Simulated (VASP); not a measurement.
Wanted: the native input for a VASP 6.6.1 run.

| Property | Result |
| --- | --- |
| Task | single point |
| Functional | PBE |
| Potentials or basis | VASP PAW PBE potentials, release 64 (Al, In_d, Sb) |
| Cutoff | 520 eV |
| k mesh | 4 × 4 × 4 |
| Occupations | gaussian, width 0.1 eV |
| Spin | no spin polarisation |
| Dipole correction | no |
| Further INCAR settings | ALGO = Normal; EDIFF = 1e-06; NBANDS = 31 |

The structure of AlIn2Sb3 lies in POSCAR:

```
AlIn2Sb3
1.0
    5.6428607300      0.0000000000      0.0000000000
    0.0000000000      5.6428607300      0.0000000000
    0.0000000000      0.0000000000      5.7242382500
Al In Sb
1 2 3
Direct
    0.0000000000      0.0000000000      0.5000000000
    0.0000000000      0.5000000000      0.5000000000
    0.5000000000      0.0000000000      0.5000000000
    0.0000000000      0.0000000000      0.0000000000
    0.5000000000      0.5000000000      0.5000000000
    0.5000000000      0.5000000000      0.0000000000
```

The cell was generated, and may not be a known phase.

These files were run (other wordings do the same):

INCAR

```
SYSTEM = AlIn2Sb3
  PREC = Accurate
  ENCUT = 520
  EDIFF = 1E-6
  ISMEAR = 0
  SIGMA = 0.1
  LREAL = .FALSE.
  LASPH = .TRUE.
  NELM = 100
  ALGO = Normal
  ISIF = 2
  LWAVE = .FALSE.
  LCHARG = .FALSE.
  GGA = PE
  NBANDS = 31
```

KPOINTS

```
regular mesh
0
G
  4 4 4
  0 0 0
```

Potentials or basis: VASP PAW PBE potentials, release 64 (Al, In_d, Sb).

Command:

```console
$ cat potpaw_PBE.64/Al/POTCAR potpaw_PBE.64/In_d/POTCAR potpaw_PBE.64/Sb/POTCAR > POTCAR
$ mpirun -np 1 vasp_std > vasp.out
```

Results of the run:

```json
{
 "Pressure": "2.3 GPa",
 "Band gap on the k mesh": "zero (bands 22 and 23 overlap by 1.99 eV)"
}
```

Caveat: spin-orbit coupling is left out, which moves the levels of the heavy elements.

It took 96 s on 1 thread of Intel(R) Xeon(R) Platinum 8259CL CPU @ 2.50GHz (Skylake/Cascade Lake) (shared host), peak memory 0.33 GiB.
